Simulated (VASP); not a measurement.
# NaOs2 (Fd-3m) in VASP: single point with PBE

Aim: the single point of NaOs2 with PBE.

Everything below comes from runs of VASP 6.6.1. Logs are shortened: lines on timing, memory, paths and dates and some standing lists are left out, and cuts for length are marked.

**1. The cell of the first run**

It takes space group Fd-3m (No. 227, cubic). Conventional cell: a = 7.359 Å, b = 7.359 Å, c = 7.359 Å, α = 90.00°, β = 90.00°, γ = 90.00°. Within 4.0 Å of Na (site symmetry -43m) lie 12 Os at 3.05 Å and 4 Na at 3.19 Å. Within 3.4 Å of Os (site symmetry -3m) lie 6 Os at 2.60 Å and 6 Na at 3.05 Å.

**2. Single point, PBE**

The input, POSCAR:

```
NaOs2
1.0
    0.0000000000      3.6796280000      3.6796280000
    3.6796280000      0.0000000000      3.6796280000
    3.6796280000      3.6796280000      0.0000000000
Na Os
2 4
Direct
    0.0000000000      0.0000000000      0.0000000000
    0.2500000000      0.2500000000      0.2500000000
    0.6250000000      0.6250000000      0.6250000000
    0.1250000000      0.6250000000      0.6250000000
    0.6250000000      0.6250000000      0.1250000000
    0.6250000000      0.1250000000      0.6250000000
```

The input, INCAR.step1:

```
SYSTEM = NaOs2
ALGO = Normal ; EDIFF = 1E-6
ENCUT = 520 ; GGA = PE
GGA_COMPAT = .FALSE. ; ISIF = 2
ISMEAR = -1 ; LASPH = .TRUE.
LCHARG = .TRUE. ; LMAXMIX = 4
LORBIT = 11 ; LREAL = .FALSE.
LWAVE = .FALSE. ; NBANDS = 32
NEDOS = 2001 ; NELM = 120
PREC = Accurate ; SIGMA = 0.1
```

The input, KPOINTS.step1:

```
k-points
0
G
  8 8 8
  0 0 0
```

The input, INCAR.step2:

```
SYSTEM = NaOs2
ALGO = Normal ; EDIFF = 1E-6
ENCUT = 520 ; GGA = PE
GGA_COMPAT = .FALSE. ; ICHARG = 11
ISIF = 2 ; ISMEAR = -5
LASPH = .TRUE. ; LCHARG = .FALSE.
LMAXMIX = 4 ; LORBIT = 11
LREAL = .FALSE. ; LWAVE = .FALSE.
NEDOS = 1001 ; NELM = 120
PREC = Accurate ; SIGMA = 0.1
```

The input, KPOINTS.step2:

```
k-points
0
G
  12 12 12
  0 0 0
```

Potentials or basis: VASP PAW PBE potentials, release 64 (Na_pv, Os).

Run with:

```bash
$ cat potpaw_PBE.64/Na_pv/POTCAR potpaw_PBE.64/Os/POTCAR > POTCAR
$ cp INCAR.step1 INCAR
$ cp KPOINTS.step1 KPOINTS
$ mpirun -np 1 vasp_std > vasp.out
$ cp INCAR.step2 INCAR
$ cp KPOINTS.step2 KPOINTS
$ mpirun -np 1 vasp_std > vasp.out
```

OUTCAR:

```text
SYSTEM = NaOs2
   EDIFF = 1E-6
   ENCUT = 520
   GGA = PE
   ICHARG = 11
   ISIF = 2
   ISMEAR = -5
   LASPH = .TRUE.
   LORBIT = 11
   LREAL = .FALSE.
   NELM = 120
   PREC = Accurate

 ion  position               nearest neighbor table
   1  0.000  0.000  0.000-   3 3.05   3 3.05   3 3.05   4 3.05   5 3.05   6 3.05   6 3.05   4 3.05
                             6 3.05   5 3.05   4 3.05   5 3.05
   2  0.250  0.250  0.250-   4 3.05   5 3.05   6 3.05   3 3.05   3 3.05   3 3.05   4 3.05   4 3.05
                             5 3.05   6 3.05   5 3.05   6 3.05
   3  0.625  0.625  0.625-   4 2.60   5 2.60   6 2.60   5 2.60   6 2.60   4 2.60   1 3.05   2 3.05
                             1 3.05   2 3.05   1 3.05   2 3.05
   4  0.125  0.625  0.625-   3 2.60   5 2.60   6 2.60   3 2.60   5 2.60   6 2.60   1 3.05   2 3.05
                             2 3.05   1 3.05   2 3.05   1 3.05
   5  0.625  0.625  0.125-   3 2.60   3 2.60   4 2.60   6 2.60   6 2.60   4 2.60   1 3.05   2 3.05
                             1 3.05   2 3.05   1 3.05   2 3.05
   6  0.625  0.125  0.625-   3 2.60   5 2.60   3 2.60   4 2.60   5 2.60   4 2.60   1 3.05   2 3.05
                             1 3.05   2 3.05   1 3.05   2 3.05

  LATTYP: Found a face centered cubic cell.
 ALAT       =     7.3592560000

  Lattice vectors:

 A1 = (   0.0000000000,   3.6796280000,   3.6796280000)
 A2 = (   3.6796280000,   0.0000000000,   3.6796280000)
 A3 = (   3.6796280000,   3.6796280000,   0.0000000000)

Analysis of symmetry for initial positions (statically):
=====================================================================
 Subroutine PRICEL returns:
 Original cell was already a primitive cell.

 Routine SETGRP: Setting up the symmetry group for a
 face centered cubic supercell.

 Subroutine GETGRP returns: Found 48 space group operations
 (whereof 24 operations were pure point group operations)
 out of a pool of 48 trial point group operations.

The static configuration has the point symmetry T_d .
 The point group associated with its full space group is O_h .

Analysis of symmetry for dynamics (positions and initial velocities):
=====================================================================
 Subroutine PRICEL returns:
 Original cell was already a primitive cell.

 Routine SETGRP: Setting up the symmetry group for a
 face centered cubic supercell.

 Subroutine GETGRP returns: Found 48 space group operations
 (whereof 24 operations were pure point group operations)
 out of a pool of 48 trial point group operations.

The dynamic configuration has the point symmetry T_d .
[... 125 lines left out ...]
   ISMEAR =    -5;   SIGMA  =   0.10  broadening in eV -4-tet -1-fermi 0-gaus
   EFERMI_NEDOS =   21; number of points for ismear=-14 and -15
   IALGO  =     38    algorithm
   IMIX   =      4    mixing-type and parameters
     AMIX     =   0.40;   BMIX     =  1.00
     AMIX_MAG =   1.60;   BMIX_MAG =  1.00
  volume/ion in A,a.u.               =      16.61       112.07
  Fermi-wavevector in a.u.,A,eV,Ry     =   1.265261  2.390997 21.781375  1.600886
  Thomas-Fermi vector in A             =   2.398524
   LORBIT       =     11    0 simple, 1 ext, 2 COOP (PROOUT), +10 PAW based schemes
   GGA     = PE    functional components
   LHFCALC =     F    Hartree Fock is set to
   AEXX    =    0.0000 exact exchange contribution
   IVDW    =     0    specifies the selected vdW correction
   LEPSILON=     F    determine dielectric tensor
   LRPA    =     F    only Hartree local field effects (RPA)
 non-spin polarized calculation
 Fermi weights with tetrahedron method with Bloechl corrections
  energy-cutoff  :      520.00
  volume of cell :       99.64
 maximum number of plane-waves:      2733

 number of electron      46.0000015 magnetization

 Free energy of the ion-electron system (eV)
  ---------------------------------------------------
  ext. energy  EPLUGINS =         0.00000000
  ---------------------------------------------------
  free energy    TOTEN  =       -42.81553010 eV

  energy without entropy =      -42.81553010  energy(sigma->0) =      -42.81553010

 E-fermi :   5.2277     XC(G=0): -11.6223

 val. band max:        5.2312411310   @ k =  -0.2500   0.5000   0.2500
 cond. band min:       5.2130393853   @ k =  -0.2500   0.3333   0.0833
 fundamental gap:     -0.0182017457
 Fermi energy:         5.2277030059

 k-point     1 :       0.0000    0.0000    0.0000
  band No.  band energies     occupation
      1     -17.3678      2.00000
      2     -17.3678      2.00000
      3     -17.3678      2.00000
      4     -17.3131      2.00000
      5     -17.3131      2.00000
      6     -17.3131      2.00000
[... 709 lines left out ...]
     26       5.6261      0.00000
     27       5.9801      0.00000

 [... further k-points ...]

------------------------ aborting loop because EDIFF is reached ----------------------------------------

  FORCE on cell =-STRESS in cart. coord.  units (eV):
  Direction    XX          YY          ZZ          XY          YZ          ZX
  --------------------------------------------------------------------------------------
  -------------------------------------------------------------------------------------
  Total        2.8220272      2.8220272      2.8220272      0.0000000      0.0000000     -0.0000000
  in kB       45.3764008     45.3764008     45.3764008      0.0000000      0.0000000     -0.0000000
  external PRESSURE =      45.3764008 kB  Pullay stress =       0.0000000 kB

 VOLUME and BASIS-vectors are now :
 -----------------------------------------------------------------------------
  energy-cutoff  :      520.00
  volume of cell :       99.64
      direct lattice vectors                 reciprocal lattice vectors
     0.000000000  3.679628000  3.679628000    -0.135883301  0.135883301  0.135883301
     3.679628000  0.000000000  3.679628000     0.135883301 -0.135883301  0.135883301
     3.679628000  3.679628000  0.000000000     0.135883301  0.135883301 -0.135883301

 POSITION                                       TOTAL-FORCE (eV/Angst)
 -----------------------------------------------------------------------------------
      0.00000      0.00000      0.00000        -0.000000     -0.000000     -0.000000
      1.83981      1.83981      1.83981         0.000000      0.000000      0.000000
      4.59954      4.59954      4.59954         0.000000      0.000000     -0.000000
      4.59954      2.75972      2.75972         0.000000      0.000000     -0.000000
      2.75972      2.75972      4.59954         0.000000      0.000000     -0.000000
      2.75972      4.59954      2.75972         0.000000      0.000000     -0.000000
 -----------------------------------------------------------------------------------
    total drift:                                0.000000      0.000000      0.000000

  FREE ENERGIE OF THE ION-ELECTRON SYSTEM (eV)
  ---------------------------------------------------
  free  energy   TOTEN  =       -42.8155301004 eV

  energy  without entropy=      -42.8155301004  energy(sigma->0) =      -42.81553010

 total charge

# of ion       s       p       d       tot
------------------------------------------
    1        0.096   6.026   0.000   6.122
    2        0.096   6.026   0.000   6.122
    3        0.745   0.589   5.949   7.282
    4        0.745   0.589   5.949   7.282
    5        0.745   0.589   5.949   7.282
    6        0.745   0.589   5.949   7.282
--------------------------------------------------
tot          3.172  14.406  23.795  41.374
```

Wall time 4 min (1 thread of Intel Xeon (Emerald Rapids), shared host); peak memory 0.33 GiB.

Results:

* Valence electrons inside the program's atomic spheres: Na 6.12; Os 7.28

Levels at points of the mesh, in eV from the Fermi level:
```csv
k point,band 19,band 20,band 21,band 22,band 23,band 24,band 25,band 26,band 27
"(0.00, 0.00, 0.00)",0.39,0.41,0.41,0.41,0.70,0.70,1.87,2.18,2.18
"(0.50, 0.00, 0.00)",-1.96,-1.96,-1.61,-1.61,0.29,0.34,0.34,0.71,0.71
"(0.50, 0.50, 0.00)",-1.90,-1.90,-1.74,-1.74,-1.29,-1.29,0.38,0.38,0.63
```

Caveat: spin-orbit coupling is left out, which moves the levels of the heavy elements.
